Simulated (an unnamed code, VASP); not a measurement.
# Two plane-wave programs on ZnSe

```
Zn Se
1.0
     0.00000    2.78376    2.78376
     2.78376    0.00000    2.78376
     2.78376    2.78376    0.00000
Zn Se
1 1
Direct
  0.00000 0.00000 0.00000
  0.75000 0.75000 0.75000
```

Alike in both runs: functional LDA; k mesh 10 × 10 × 10; occupations fermi-dirac, width 0.1 eV; no spin polarisation.

The unnamed code relaxed the structure, and its values are those at the end. VASP's run is a single point on that final structure, the one shown.

|  | VASP | unnamed code |
| --- | --- | --- |
| version | VASP 6.6.1 | unnamed code |
| potentials or method | VASP PAW LDA potentials, release 64 (Zn, Se) | PAW with the unnamed code's default frozen-core files, scalar-relativistic |
| plane-wave cutoff (eV) | 520 | 420 |
| valence electrons in the cell | 18 | 28 |

The unnamed code gave:

```
pressure (GPa) : 0.0
```

Task: What did VASP give for the same quantities?

Result: Pressure (GPa): 0.4.

LDA's correlation is that of Perdew and Zunger in VASP and of Perdew and Wang (1992) in the unnamed code. VASP's potentials hold 18 valence electrons a cell and the unnamed code's 28, so a difference there can come from the potentials and not from the codes.

Run times:

- unnamed code: 15 s of wall time on 1 thread of an Arm Neoverse V1, started by `dft run input.yaml --threads 1 --pin off --max-ram 3072MiB --backend cpu --events-out ev --progress --plain --runs-dir out`.

Each run was timed once on a host shared with other jobs, which can slow it. The unnamed code's time covers its whole relaxation, of 5 steps. The unnamed code was a development build.
